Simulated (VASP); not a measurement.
Input of a VASP 6.6.1 run:

The input INCAR:

```
  ALGO = Normal
  EDIFF = 1E-6
  ENCUT = 600
  GGA = PE
  GGA_COMPAT = False
  ISIF = 2
  ISMEAR = 0
  LASPH = True
  LCHARG = False
  LMAXMIX = 6
  LREAL = False
  LWAVE = False
  NBANDS = 33
  NELM = 200
  PREC = Accurate
  SIGMA = 0.1
```

Contents of KPOINTS:

```
k-points
0
Gamma
  12 12 10
```

Contents of POSCAR:

```
YbCr2
1.0
    3.6668697539      0.0000000000      0.0000000000
   -1.8334348770      3.1756023593      0.0000000000
    0.0000000000      0.0000000000      4.7978093940
Yb Cr
1 2
Direct
    0.0000000000      0.0000000000      0.0000000000
    0.6666666667      0.3333333333      0.5000000000
    0.3333333333      0.6666666667      0.5000000000
```

Potentials or basis: VASP PAW PBE potentials, release 64 (Yb, Cr_sv).

Command:

```sh
$ cat potpaw_PBE.64/Yb/POTCAR potpaw_PBE.64/Cr_sv/POTCAR > POTCAR
$ mpirun -np 1 vasp_std > vasp.out
```

What does it give for the band gap on the k mesh?

Zero (bands 26 and 27 overlap by 0.78 eV).

Predict the pressure.

-1.1 GPa.

Stress tensor (GPa, compression positive):
```
-1.14  0.00  0.00
 0.00 -1.14  0.00
 0.00  0.00 -1.04
```

Caveat: spin-orbit coupling is left out, which moves the levels of the heavy elements; the run has no spin polarisation. Spin polarisation is off, so any magnetic state and its effect on volume and gap are missing.

Time and hardware: the PBE single point behind this (3 atoms in its input) needed 21 min on one MPI rank of Intel Xeon Platinum 8375C (Ice Lake). The host was shared, so the time is rough.
